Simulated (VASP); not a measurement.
# SnO2 (P2_1/m) in VASP: single point with PBE+D3(BJ)

Aim: the single point of SnO2 with PBE+D3(BJ).

All numbers are computed with VASP 6.6.1; they aren't measurements. Logs are shortened: lines on timing, memory, paths and dates and some standing lists are left out, and cuts for length are marked.

## 1. The cell of the first run

Symmetry: P2_1/m, No. 11, monoclinic system. The conventional cell has a = 4.681 Å, b = 3.237 Å, c = 5.607 Å, α = 90.00°, β = 113.53°, γ = 90.00°. Sn (site symmetry m) has 6 O at 2.09 to 2.17 Å within 2.8 Å. O (site symmetry m) has 3 Sn at 2.11 to 2.17 Å and 3 O at 2.72 to 2.77 Å within 2.8 Å. O (site symmetry m) has 3 Sn at 2.09 to 2.13 Å and 3 O at 2.70 to 2.72 Å within 2.8 Å.

## 2. Single point, PBE+D3(BJ) (atoms displaced along a vibrational mode)

INCAR reads:

```
  PREC = Accurate
  ENCUT = 520
  EDIFF = 1E-6
  ISMEAR = 0
  SIGMA = 0.05
  LREAL = False
  LASPH = True
  NELM = 80
  ALGO = Normal
  ISIF = 2
  LWAVE = False
  LCHARG = True
  GGA = PE
  IVDW = 12
  LELF = True
  LVHAR = True
  NBANDS = 35
```

KPOINTS reads:

```
regular mesh
0
Gamma
  8 6 6
```

POSCAR reads:

```
SnO2
1.0
    1.6186264610     -2.8035432689      0.0000000000
    1.6186264610      0.9345144230      4.2918257460
   -4.8558793830     -2.8035432689      0.0000000000
Sn O
2 4
Direct
    0.5000000000      0.4590178198     -0.0125429783
    0.0000000000      0.5409821802      0.5125429783
    0.5000000000      0.7460447061      0.7646400351
    1.0000000000      0.7155554097      0.2225600035
    0.5000000000      0.2844445903      0.2774399965
    1.0000000000      0.2539552939      0.7353599649
```

Potentials or basis: VASP PAW PBE potentials, release 64 (Sn_d, O).

Launch:

```sh
$ cat potpaw_PBE.64/Sn_d/POTCAR potpaw_PBE.64/O/POTCAR > POTCAR
$ mpirun -np 1 vasp_std > vasp.out
```

OUTCAR:

```text
PREC = Accurate
   ENCUT = 520
   EDIFF = 1E-6
   ISMEAR = 0
   LREAL = False
   LASPH = True
   NELM = 80
   ISIF = 2
   GGA = PE
   IVDW = 12
 IVDW          = 12

 ion  position               nearest neighbor table
   1  0.500  0.459  0.987-   5 2.09   6 2.11   6 2.11   4 2.13   4 2.13   3 2.17   2 3.25   2 3.25
                             2 3.27   2 3.27
   2  0.000  0.541  0.513-   4 2.09   3 2.11   3 2.11   5 2.13   5 2.13   6 2.17   1 3.25   1 3.25
                             1 3.27   1 3.27
   3  0.500  0.746  0.765-   2 2.11   2 2.11   1 2.17
   4  0.000  0.716  0.223-   2 2.09   1 2.13   1 2.13
   5  0.500  0.284  0.277-   1 2.09   2 2.13   2 2.13
   6  0.000  0.254  0.735-   1 2.11   1 2.11   2 2.17

  LATTYP: Found a simple monoclinic cell.
 ALAT       =     4.6811363002
 B/A-ratio  =     0.6915528014
 C/A-ratio  =     1.1978045881
 COS(beta)  =    -0.3992681960

  Lattice vectors:

 A1 = (   1.6186264610,   0.9345144230,   4.2918257460)
 A2 = (  -1.6186264610,   2.8035432689,   0.0000000000)
 A3 = (  -4.8558793830,  -2.8035432689,   0.0000000000)

Analysis of symmetry for initial positions (statically):
=====================================================================
 Subroutine PRICEL returns:
 Original cell was already a primitive cell.

 Routine SETGRP: Setting up the symmetry group for a
 simple monoclinic supercell.

 Subroutine GETGRP returns: Found  4 space group operations
 (whereof  2 operations were pure point group operations)
 out of a pool of  4 trial point group operations.

The static configuration has the point symmetry C_1h.
 The point group associated with its full space group is C_2h.

Analysis of symmetry for dynamics (positions and initial velocities):
=====================================================================
 Subroutine PRICEL returns:
 Original cell was already a primitive cell.

 Routine SETGRP: Setting up the symmetry group for a
 simple monoclinic supercell.

 Subroutine GETGRP returns: Found  4 space group operations
 (whereof  2 operations were pure point group operations)
 out of a pool of  4 trial point group operations.

The dynamic configuration has the point symmetry C_1h.
 The point group associated with its full space group is C_2h.

 Subroutine INISYM returns: Found  4 space group operations
 (whereof  2 operations are pure point group operations),
 and found     1 'primitive' translations

----------------------------------------------------------------------------------------

                                     Primitive cell

  volume of cell :      77.9033

  direct lattice vectors                    reciprocal lattice vectors
     1.618626461 -2.803543269  0.000000000     0.154451942 -0.267518611  0.000000000
     1.618626461  0.934514423  4.291825746     0.000000000  0.000000000  0.233001072
    -4.855879383 -2.803543269  0.000000000    -0.154451942 -0.089172870  0.077667024

  length of vectors
     3.237252922  4.681136300  5.607086538     0.308903884  0.233001072  0.194523443

  position of ions in fractional coordinates (direct lattice)
     0.500000000  0.459017820  0.987457022
     1.000000000  0.540982180  0.512542978
     0.500000000  0.746044706  0.764640035
     0.000000000  0.715555410  0.222560003
     0.500000000  0.284444590  0.277439997
     1.000000000  0.253955294  0.735359965

  ion indices of the primitive-cell ions
   primitive index   ion index
                 1           1
                 2           2
                 3           3
                 4           4
                 5           5
                 6           6

----------------------------------------------------------------------------------------

 KPOINTS: regular mesh

Automatic generation of k-mesh.
 Grid dimensions read from file:
 generate k-points for:    8    6    6

 Generating k-lattice:

  Cartesian coordinates                     Fractional coordinates (reciprocal lattice)
     0.019306493 -0.033439826  0.000000000     0.125000000  0.000000000 -0.000000000
     0.000000000  0.000000000  0.038833512     0.000000000  0.166666667  0.000000000
    -0.025741990 -0.014862145  0.012944504     0.000000000 -0.000000000  0.166666667

  Length of vectors
     0.038612985  0.038833512  0.032420574

  Shift w.r.t. Gamma in fractional coordinates (k-lattice)
     0.000000000  0.000000000  0.000000000

 Subroutine IBZKPT returns following result:
 ===========================================

 Found    100 irreducible k-points:

 Following reciprocal coordinates:
            Coordinates               Weight
  0.000000  0.000000  0.000000      1.000000
  0.125000 -0.000000  0.000000      2.000000
  0.250000 -0.000000  0.000000      2.000000
  0.375000 -0.000000  0.000000      2.000000
  0.500000 -0.000000  0.000000      1.000000
  0.000000  0.166667  0.000000      2.000000
[... 16 lines left out ...]
  0.250000  0.000000  0.166667      4.000000
  0.375000 -0.000000  0.166667      4.000000
 [... further k-points ...]
   k-points           NKPTS =    100   k-points in BZ     NKDIM =    100   number of bands    NBANDS=     35
   number of dos      NEDOS =    301   number of ions     NIONS =      6
   total plane-waves  NPLWV =  36288
   dimension x,y,z NGX =    24 NGY =   36 NGZ =   42
   dimension x,y,z NGXF=    48 NGYF=   72 NGZF=   84
   ions per type =               2   4
   NGX,Y,Z   is equivalent  to a cutoff of  12.32, 12.79, 12.45 a.u.
   NGXF,Y,Z  is equivalent  to a cutoff of  24.65, 25.57, 24.91 a.u.
 SYSTEM =  unknown system
   PREC   = accura    normal or accurate (medium, high low for compatibility)
   ISTART =      0    job   : 0-new  1-cont  2-samecut
   ICHARG =      2    charge: 1-file 2-atom 10-const
   ISPIN  =      1    spin polarized calculation?
   LNONCOLLINEAR =      F non collinear calculations
   LSORBIT =      F    spin-orbit coupling
   LASPH  =      T    aspherical Exc in radial PAW
   ENCUT  =  520.0 eV  38.22 Ry    6.18 a.u.   6.02  8.70 10.43*2*pi/ulx,y,z
   NELM   =     80;   NELMIN=  2; NELMDL= -5     # of ELM steps
   EDIFF  = 0.1E-05   stopping-criterion for ELM
   LREAL  =      F    real-space projection
   EDIFFG = 0.1E-04   stopping-criterion for IOM
   NSW    =      0    number of steps for IOM
   IBRION =     -1    ionic relax: 0-MD 1-quasi-New 2-CG
   NFREE  =      0    steps in history (QN), initial steepest desc. (CG)
   ISIF   =      2    stress and relaxation
   ISYM   =      2    0-nonsym 1-usesym 2-fastsym
   POTIM  = 0.5000    time-step for ionic-motion
   TEBEG  =    0.0;   TEEND  =   0.0 temperature during run
   PSTRESS=    0.0 pullay stress
   NELECT =      52.0000    total number of electrons
   NUPDOWN=      -1.0000    fix difference up-down
   EMIN   =  10.00;   EMAX   =-10.00  energy-range for DOS
   EFERMI =   0.00;   METHOD = LEGACY
   ISMEAR =     0;   SIGMA  =   0.05  broadening in eV -4-tet -1-fermi 0-gaus
   EFERMI_NEDOS =   21; number of points for ismear=-14 and -15
   IALGO  =     38    algorithm
   IMIX   =      4    mixing-type and parameters
     AMIX     =   0.40;   BMIX     =  1.00
     AMIX_MAG =   1.60;   BMIX_MAG =  1.00
  volume/ion in A,a.u.               =      12.98        87.62
  Fermi-wavevector in a.u.,A,eV,Ry     =   1.430729  2.703685 27.850916  2.046985
  Thomas-Fermi vector in A             =   2.550542
   LORBIT       =      0    0 simple, 1 ext, 2 COOP (PROOUT), +10 PAW based schemes
   GGA     = PE    functional components
   LHFCALC =     F    Hartree Fock is set to
   AEXX    =    0.0000 exact exchange contribution
   IVDW    =    12    specifies the selected vdW correction
   LEPSILON=     F    determine dielectric tensor
   LRPA    =     F    only Hartree local field effects (RPA)
 non-spin polarized calculation
 Gauss-broadening in eV      SIGMA  =   0.05
  energy-cutoff  :      520.00
  volume of cell :       77.90
 maximum number of plane-waves:      2118
   NGX = 13   NGY = 17   NGZ = 21

 number of electron      51.9999993 magnetization

 Free energy of the ion-electron system (eV)
  ---------------------------------------------------
  ext. energy  EPLUGINS =         0.00000000
  ---------------------------------------------------
  free energy    TOTEN  =       -36.26046996 eV

  energy without entropy =      -36.26046996  energy(sigma->0) =      -36.26046996

 E-fermi :   5.2350     XC(G=0): -10.7480

 val. band max:        4.9619494406   @ k =  -0.0000   0.0000   0.5000
 cond. band min:       6.2863368190   @ k =   0.0000   0.0000   0.0000
 fundamental gap:      1.3243873784
 Fermi energy:         5.2349939367

 k-point     1 :       0.0000    0.0000    0.0000
  band No.  band energies     occupation
      1     -15.8957      2.00000
      2     -15.3769      2.00000
      3     -15.1616      2.00000
      4     -15.1472      2.00000
      5     -15.1117      2.00000
      6     -15.0683      2.00000
[... 27 lines left out ...]
     34      16.5931      0.00000
     35      17.4472      0.00000

 k-point     2 :       0.1250   -0.0000    0.0000
  band No.  band energies     occupation
      1     -15.8359      2.00000
      2     -15.3333      2.00000
      3     -15.2518      2.00000
      4     -15.1797      2.00000
      5     -15.1321      2.00000
      6     -15.0915      2.00000
[... 27 lines left out ...]
     34      16.4228      0.00000
     35      16.7991      0.00000

 k-point     3 :       0.2500   -0.0000    0.0000
  band No.  band energies     occupation
      1     -15.6817      2.00000
      2     -15.4664      2.00000
      3     -15.4301      2.00000
      4     -15.2573      2.00000
      5     -15.0832      2.00000
      6     -15.0420      2.00000
[... 27 lines left out ...]
     34      16.0091      0.00000
     35      16.7252      0.00000
[... 723 lines left out ...]
 k-point    23 :       0.2500    0.0000    0.1667
  band No.  band energies     occupation
      1     -15.6878      2.00000
      2     -15.5311      2.00000
      3     -15.3966      2.00000
      4     -15.1989      2.00000
      5     -15.0891      2.00000
      6     -15.0422      2.00000
[... 27 lines left out ...]
     34      16.1982      0.00000
     35      17.0153      0.00000

 k-point    24 :       0.3750   -0.0000    0.1667
  band No.  band energies     occupation
      1     -15.7272      2.00000
      2     -15.7150      2.00000
      3     -15.3818      2.00000
      4     -15.1879      2.00000
      5     -15.0839      2.00000
      6     -15.0465      2.00000
[... 27 lines left out ...]
     34      16.6265      0.00000
     35      17.1201      0.00000

 [... further k-points ...]

------------------------ aborting loop because EDIFF is reached ----------------------------------------

 Edisp (eV)   -1.20604

 E8    (eV) :    -0.4794

  FORCE on cell =-STRESS in cart. coord.  units (eV):
  Direction    XX          YY          ZZ          XY          YZ          ZX
  --------------------------------------------------------------------------------------
  -------------------------------------------------------------------------------------
  Total      -0.15176    -0.04491    -0.82411    -0.09254    -0.04782    -0.08282
  in kB      -3.12120    -0.92358   -16.94881    -1.90320    -0.98341    -1.70330
  external pressure =       -7.00 kB  Pullay stress =        0.00 kB

 VOLUME and BASIS-vectors are now :
 -----------------------------------------------------------------------------
  energy-cutoff  :      520.00
  volume of cell :       77.90
      direct lattice vectors                 reciprocal lattice vectors
     1.618626461 -2.803543269  0.000000000     0.154451942 -0.267518611  0.000000000
     1.618626461  0.934514423  4.291825746     0.000000000  0.000000000  0.233001072
    -4.855879383 -2.803543269  0.000000000    -0.154451942 -0.089172870  0.077667024

 POSITION                                       TOTAL-FORCE (eV/Angst)
 -----------------------------------------------------------------------------------
     -3.24268     -3.74119      1.97002        -0.040025     -0.023109      0.366514
     -1.61320     -0.93138      2.32180         0.040025      0.023109     -0.366514
     -1.69612     -2.84828      3.20189         0.060318      0.034825     -0.008448
      0.07749      0.04474      3.07104        -0.009111     -0.005260     -0.009973
     -0.07749     -1.91377      1.22079         0.009111      0.005260      0.009973
     -3.15976     -1.82429      1.08993        -0.060318     -0.034825      0.008448
 -----------------------------------------------------------------------------------
    total drift:                                0.000000      0.000000      0.000000

  FREE ENERGIE OF THE ION-ELECTRON SYSTEM (eV)
  ---------------------------------------------------
  free  energy   TOTEN  =       -37.4665067767 eV

  energy  without entropy=      -37.4665067767  energy(sigma->0) =      -37.46650678
```

Wall time 7.2 min (1 thread of Intel Xeon 8259CL, shared host); peak memory 0.34 GiB.

Results:

| Item | Value |
| --- | --- |
| Free energy | -37.4665 eV |
| Pressure | -0.7 GPa |
| Largest force | 0.369 eV/Å |
| Band gap on the k mesh | 1.32 eV (least direct gap 1.36 eV) |
| Dispersion energy per atom | -0.201 eV |

Forces on the atoms (eV/Å):
```
Sn  -0.040 -0.023  0.367
Sn   0.040  0.023 -0.367
O    0.060  0.035 -0.008
O   -0.009 -0.005 -0.010
O    0.009  0.005  0.010
O   -0.060 -0.035  0.008
```

Stress tensor (GPa, compression positive):
```
-0.31 -0.19 -0.17
-0.19 -0.09 -0.10
-0.17 -0.10 -1.69
```

Levels at points of the mesh, in eV from the valence-band top:
| k point | band 24 | band 25 | band 26 | band 27 | band 28 | band 29 |
| --- | --- | --- | --- | --- | --- | --- |
| (0.00, 0.00, 0.00) | -0.64 | -0.25 | -0.03 | 1.32 | 4.38 | 5.54 |
| (0.50, 0.00, 0.00) | -1.25 | -0.23 | -0.23 | 5.24 | 5.24 | 8.47 |
| (0.00, 0.50, 0.00) | -1.12 | -0.98 | -0.98 | 3.35 | 4.84 | 5.90 |
| (0.50, 0.50, 0.00) | -0.75 | -0.36 | -0.36 | 5.35 | 5.35 | 8.31 |
| (0.00, 0.00, 0.50) | -0.69 | -0.34 | 0.00 | 3.65 | 3.99 | 6.47 |
| (0.50, 0.00, 0.50) | -1.10 | -1.00 | -1.00 | 5.00 | 5.00 | 7.72 |
| (0.00, 0.50, 0.50) | -0.78 | -0.67 | -0.58 | 4.12 | 4.44 | 7.25 |
| (0.50, 0.50, 0.50) | -0.64 | -0.14 | -0.14 | 4.58 | 4.58 | 6.51 |

Caveat: the cell differs from its parent crystal (atoms displaced along a vibrational mode); spin-orbit coupling is left out, which moves the levels of the heavy elements. A k mesh can miss the band edges.
